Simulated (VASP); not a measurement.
# CaS (Fm-3m) in VASP: settings compared

Aim: see how the results for CaS move with the level of theory and the settings. Levels: PBE, r2SCAN. Tasks: single point.

Everything below comes from runs of VASP 6.6.1. Logs are shortened: lines on timing, memory, paths and dates and some standing lists are left out, and cuts for length are marked.

**1. The cell of the first run**

The structure is cubic, space group Fm-3m (No. 225). Conventional cell: a = 5.686 Å, b = 5.686 Å, c = 5.686 Å, α = 90.00°, β = 90.00°, γ = 90.00°. Ca (site symmetry m-3m) has 6 S at 2.84 Å within 3.7 Å. S (site symmetry m-3m) has 6 Ca at 2.84 Å within 3.7 Å.

**2. Single point, PBE**

INCAR

```
ALGO = Normal
EDIFF = 1E-6
ENCUT = 500
GGA = PE
GGA_COMPAT = F
ISIF = 2
ISMEAR = 1
LASPH = T
LCHARG = F
LREAL = F
LWAVE = F
NBANDS = 15
NELM = 120
PREC = Accurate
SIGMA = 0.025
```

KPOINTS

```
k-points
0
Gamma
  7 7 7
```

POSCAR

```
CaS
1.0
    0.0000000000      2.8430000000      2.8430000000
    2.8430000000      0.0000000000      2.8430000000
    2.8430000000      2.8430000000      0.0000000000
Ca S
1 1
Direct
    0.0000000000      0.0000000000      0.0000000000
    0.5000000000      0.5000000000      0.5000000000
```

Potentials or basis: VASP PAW PBE potentials, release 64 (Ca_sv, S).

Run with:

```console
$ cat potpaw_PBE.64/Ca_sv/POTCAR potpaw_PBE.64/S/POTCAR > POTCAR
$ mpirun -np 1 vasp_std > vasp.out
```

OUTCAR:

```text
EDIFF = 1E-6
   ENCUT = 500
   GGA = PE
   ISIF = 2
   ISMEAR = 1
   LASPH = T
   LREAL = F
   NELM = 120
   PREC = Accurate

 ion  position               nearest neighbor table
   1  0.000  0.000  0.000-   2 2.84   2 2.84   2 2.84   2 2.84   2 2.84   2 2.84
   2  0.500  0.500  0.500-   1 2.84   1 2.84   1 2.84   1 2.84   1 2.84   1 2.84

  LATTYP: Found a face centered cubic cell.
 ALAT       =     5.6860000000

  Lattice vectors:

 A1 = (   0.0000000000,   2.8430000000,   2.8430000000)
 A2 = (   2.8430000000,   0.0000000000,   2.8430000000)
 A3 = (   2.8430000000,   2.8430000000,   0.0000000000)

Analysis of symmetry for initial positions (statically):
=====================================================================
 Subroutine PRICEL returns:
 Original cell was already a primitive cell.

 Routine SETGRP: Setting up the symmetry group for a
 face centered cubic supercell.

 Subroutine GETGRP returns: Found 48 space group operations
 (whereof 48 operations were pure point group operations)
 out of a pool of 48 trial point group operations.

The static configuration has the point symmetry O_h .

Analysis of symmetry for dynamics (positions and initial velocities):
=====================================================================
 Subroutine PRICEL returns:
 Original cell was already a primitive cell.

 Routine SETGRP: Setting up the symmetry group for a
 face centered cubic supercell.

 Subroutine GETGRP returns: Found 48 space group operations
 (whereof 48 operations were pure point group operations)
 out of a pool of 48 trial point group operations.

The dynamic configuration has the point symmetry O_h .

 Subroutine INISYM returns: Found 48 space group operations
 (whereof 48 operations are pure point group operations),
 and found     1 'primitive' translations

----------------------------------------------------------------------------------------

                                     Primitive cell

  volume of cell :      45.9579

  direct lattice vectors                    reciprocal lattice vectors
     0.000000000  2.843000000  2.843000000    -0.175870559  0.175870559  0.175870559
     2.843000000  0.000000000  2.843000000     0.175870559 -0.175870559  0.175870559
     2.843000000  2.843000000  0.000000000     0.175870559  0.175870559 -0.175870559

  length of vectors
     4.020609158  4.020609158  4.020609158     0.304616744  0.304616744  0.304616744

  position of ions in fractional coordinates (direct lattice)
     0.000000000  0.000000000  0.000000000
     0.500000000  0.500000000  0.500000000

  ion indices of the primitive-cell ions
   primitive index   ion index
                 1           1
                 2           2

----------------------------------------------------------------------------------------

 KPOINTS: k-points

Automatic generation of k-mesh.
 Grid dimensions read from file:
 generate k-points for:    7    7    7

 Generating k-lattice:

  Cartesian coordinates                     Fractional coordinates (reciprocal lattice)
    -0.025124366  0.025124366  0.025124366     0.142857143  0.000000000  0.000000000
     0.025124366 -0.025124366  0.025124366     0.000000000  0.142857143  0.000000000
     0.025124366  0.025124366 -0.025124366     0.000000000  0.000000000  0.142857143

  Length of vectors
     0.043516678  0.043516678  0.043516678

  Shift w.r.t. Gamma in fractional coordinates (k-lattice)
     0.000000000  0.000000000  0.000000000

 Subroutine IBZKPT returns following result:
 ===========================================

 Found     20 irreducible k-points:

 Following reciprocal coordinates:
            Coordinates               Weight
  0.000000  0.000000  0.000000      1.000000
  0.142857  0.000000  0.000000      8.000000
  0.285714  0.000000  0.000000      8.000000
  0.428571  0.000000  0.000000      8.000000
  0.142857  0.142857  0.000000      6.000000
  0.285714  0.142857  0.000000     24.000000
[... 12 lines left out ...]
 -0.428571  0.428571  0.142857     24.000000
 -0.285714  0.428571  0.142857     24.000000
   k-points           NKPTS =     20   k-points in BZ     NKDIM =     20   number of bands    NBANDS=     15
   number of dos      NEDOS =    301   number of ions     NIONS =      2
   total plane-waves  NPLWV =  27000
   dimension x,y,z NGX =    30 NGY =   30 NGZ =   30
   dimension x,y,z NGXF=    60 NGYF=   60 NGZF=   60
   ions per type =               1   1
   NGX,Y,Z   is equivalent  to a cutoff of  12.40, 12.40, 12.40 a.u.
   NGXF,Y,Z  is equivalent  to a cutoff of  24.81, 24.81, 24.81 a.u.
 SYSTEM =  unknown system
   PREC   = accura    normal or accurate (medium, high low for compatibility)
   ISTART =      0    job   : 0-new  1-cont  2-samecut
   ICHARG =      2    charge: 1-file 2-atom 10-const
   ISPIN  =      1    spin polarized calculation?
   LNONCOLLINEAR =      F non collinear calculations
   LSORBIT =      F    spin-orbit coupling
   LASPH  =      T    aspherical Exc in radial PAW
   ENCUT  =  500.0 eV  36.75 Ry    6.06 a.u.   7.33  7.33  7.33*2*pi/ulx,y,z
   NELM   =    120;   NELMIN=  2; NELMDL= -5     # of ELM steps
   EDIFF  = 0.1E-05   stopping-criterion for ELM
   LREAL  =      F    real-space projection
   EDIFFG = 0.1E-04   stopping-criterion for IOM
   NSW    =      0    number of steps for IOM
   IBRION =     -1    ionic relax: 0-MD 1-quasi-New 2-CG
   NFREE  =      0    steps in history (QN), initial steepest desc. (CG)
   ISIF   =      2    stress and relaxation
   ISYM   =      2    0-nonsym 1-usesym 2-fastsym
   POTIM  = 0.5000    time-step for ionic-motion
   TEBEG  =    0.0;   TEEND  =   0.0 temperature during run
   PSTRESS=    0.0 pullay stress
   NELECT =      16.0000    total number of electrons
   NUPDOWN=      -1.0000    fix difference up-down
   EMIN   =  10.00;   EMAX   =-10.00  energy-range for DOS
   EFERMI =   0.00;   METHOD = LEGACY
   ISMEAR =     1;   SIGMA  =   0.03  broadening in eV -4-tet -1-fermi 0-gaus
   EFERMI_NEDOS =   21; number of points for ismear=-14 and -15
   IALGO  =     38    algorithm
   IMIX   =      4    mixing-type and parameters
     AMIX     =   0.40;   BMIX     =  1.00
     AMIX_MAG =   1.60;   BMIX_MAG =  1.00
  volume/ion in A,a.u.               =      22.98       155.07
  Fermi-wavevector in a.u.,A,eV,Ry     =   1.151670  2.176340 18.045996  1.326343
  Thomas-Fermi vector in A             =   2.288326
   LORBIT       =      0    0 simple, 1 ext, 2 COOP (PROOUT), +10 PAW based schemes
   GGA     = PE    functional components
   LHFCALC =     F    Hartree Fock is set to
   AEXX    =    0.0000 exact exchange contribution
   IVDW    =     0    specifies the selected vdW correction
   LEPSILON=     F    determine dielectric tensor
   LRPA    =     F    only Hartree local field effects (RPA)
 non-spin polarized calculation
 Methfessel and Paxton  Order N= 1 SIGMA  =   0.03
  energy-cutoff  :      500.00
  volume of cell :       45.96
 maximum number of plane-waves:      1211
 NGX is ok and might be reduce to    30
   NGX = 15   NGY = 15   NGZ = 15

 number of electron      16.0000004 magnetization

 Free energy of the ion-electron system (eV)
  ---------------------------------------------------
  ext. energy  EPLUGINS =         0.00000000
  ---------------------------------------------------
  free energy    TOTEN  =       -10.36241794 eV

  energy without entropy =      -10.36241794  energy(sigma->0) =      -10.36241794

 E-fermi :   2.9213     XC(G=0):  -9.3357

 val. band max:        2.7620472051   @ k =   0.0000   0.0000   0.0000
 cond. band min:       5.1747481725   @ k =   0.4286   0.4286   0.0000
 fundamental gap:      2.4127009675
 Fermi energy:         2.9212873902

 k-point     1 :       0.0000    0.0000    0.0000
  band No.  band energies     occupation
      1     -36.4195      2.00000
      2     -17.4001      2.00000
      3     -17.4001      2.00000
      4     -17.4001      2.00000
      5      -8.5795      2.00000
      6       2.7620      2.00000
      7       2.7620      2.00000
      8       2.7620      2.00000
      9       6.9258      0.00000
     10       6.9258      0.00000
     11       6.9258      0.00000
     12       6.9392      0.00000
     13       7.5237      0.00000
     14       7.5237      0.00000
     15      13.6389      0.00000

 k-point     2 :       0.1429    0.0000    0.0000
  band No.  band energies     occupation
      1     -36.4173      2.00000
      2     -17.4331      2.00000
      3     -17.4026      2.00000
      4     -17.4026      2.00000
      5      -8.4388      2.00000
      6       1.9380      2.00000
      7       2.4754      2.00000
      8       2.4754      2.00000
      9       6.9287      0.00000
     10       7.2206      0.00000
     11       7.2206      0.00000
     12       7.9005      0.00000
     13       8.0536      0.00000
     14       8.0536      0.00000
     15      13.7447      0.00000

 k-point     3 :       0.2857    0.0000    0.0000
  band No.  band energies     occupation
      1     -36.4124      2.00000
      2     -17.5057      2.00000
      3     -17.4083      2.00000
      4     -17.4083      2.00000
      5      -8.1019      2.00000
      6       0.6222      2.00000
      7       1.9670      2.00000
      8       1.9670      2.00000
      9       7.1419      0.00000
     10       7.9519      0.00000
     11       7.9519      0.00000
     12       9.2976      0.00000
     13       9.2976      0.00000
     14       9.3151      0.00000
     15      13.0117      0.00000
[... 271 lines left out ...]
 k-point    19 :      -0.4286    0.4286    0.1429
  band No.  band energies     occupation
      1     -36.4048      2.00000
      2     -17.5132      2.00000
      3     -17.4611      2.00000
      4     -17.4492      2.00000
      5      -7.8829      2.00000
      6       0.5455      2.00000
      7       1.4993      2.00000
      8       1.5392      2.00000
      9       6.1843      0.00000
     10       8.6190      0.00000
     11       8.9383      0.00000
     12       9.5273      0.00000
     13       9.5999      0.00000
     14      10.1356      0.00000
     15      12.5142      0.00000

 k-point    20 :      -0.2857    0.4286    0.1429
  band No.  band energies     occupation
      1     -36.4044      2.00000
      2     -17.4935      2.00000
      3     -17.4924      2.00000
      4     -17.4457      2.00000
      5      -7.8280      2.00000
      6       0.7969      2.00000
      7       0.8765      2.00000
      8       1.4698      2.00000
      9       7.1703      0.00000
     10       8.1241      0.00000
     11       8.9640      0.00000
     12       9.3037      0.00000
     13       9.4830      0.00000
     14      11.5285      0.00000
     15      12.7293      0.00000

------------------------ aborting loop because EDIFF is reached ----------------------------------------

  FORCE on cell =-STRESS in cart. coord.  units (eV):
  Direction    XX          YY          ZZ          XY          YZ          ZX
  --------------------------------------------------------------------------------------
  -------------------------------------------------------------------------------------
  Total        0.2723508      0.2723508      0.2723508      0.0000000      0.0000000      0.0000000
  in kB        9.4946441      9.4946441      9.4946441      0.0000000      0.0000000      0.0000000
  external PRESSURE =       9.4946441 kB  Pullay stress =       0.0000000 kB

 VOLUME and BASIS-vectors are now :
 -----------------------------------------------------------------------------
  energy-cutoff  :      500.00
  volume of cell :       45.96
      direct lattice vectors                 reciprocal lattice vectors
     0.000000000  2.843000000  2.843000000    -0.175870559  0.175870559  0.175870559
     2.843000000  0.000000000  2.843000000     0.175870559 -0.175870559  0.175870559
     2.843000000  2.843000000  0.000000000     0.175870559  0.175870559 -0.175870559

 POSITION                                       TOTAL-FORCE (eV/Angst)
 -----------------------------------------------------------------------------------
      0.00000      0.00000      0.00000        -0.000000     -0.000000     -0.000000
      2.84300      2.84300      2.84300         0.000000      0.000000      0.000000
 -----------------------------------------------------------------------------------
    total drift:                               -0.000000      0.000000      0.000000

  FREE ENERGIE OF THE ION-ELECTRON SYSTEM (eV)
  ---------------------------------------------------
  free  energy   TOTEN  =       -10.3624179423 eV

  energy  without entropy=      -10.3624179423  energy(sigma->0) =      -10.36241794
```

It took 31 s on 1 thread of Intel Xeon 8259CL, shared host; peak memory 0.17 GiB.

What came out:

| Property | Result |
| --- | --- |
| Free energy | -10.3624 eV |
| Pressure | 0.9 GPa |
| Band gap on the k mesh | 2.41 eV (least direct gap 3.20 eV) |

Caveat: an odd mesh through Γ misses points on the zone boundary, where band edges can lie.

**3. Single point, PBE**

INCAR

```
  PREC = Accurate
  ENCUT = 500
  EDIFF = 1E-6
  ISMEAR = 1
  SIGMA = 0.01
  LREAL = False
  LASPH = True
  NELM = 120
  ALGO = Normal
  ISIF = 2
  LWAVE = False
  LCHARG = False
  GGA = PE
  NBANDS = 15
  GGA_COMPAT = False
```

KPOINTS

```
Automatic mesh
0
Gamma
  7 7 7
```

POSCAR is that of step 2.

Potentials or basis: VASP PAW PBE potentials, release 64 (Ca_sv, S).

Run with:

```console
$ cat potpaw_PBE.64/Ca_sv/POTCAR potpaw_PBE.64/S/POTCAR > POTCAR
$ mpirun -np 1 vasp_std > vasp.out
```

It took 28 s on 1 thread of Intel Xeon 8259CL, shared host; peak memory 0.17 GiB.

The run converged. Its results:

```
Free energy            : -10.3624 eV
Pressure               : 1.0 GPa
Band gap on the k mesh : 2.41 eV (least direct gap 3.20 eV)
```

Levels at points of the mesh, in eV from the valence-band top:
| k point | band 5 | band 6 | band 7 | band 8 | band 9 | band 10 | band 11 | band 12 |
| --- | --- | --- | --- | --- | --- | --- | --- | --- |
| (0.00, 0.00, 0.00) | -11.34 | 0.00 | 0.00 | 0.00 | 4.16 | 4.16 | 4.16 | 4.18 |

Caveat: an odd mesh through Γ misses points on the zone boundary, where band edges can lie.

(Part 1 of 2 ends here.)
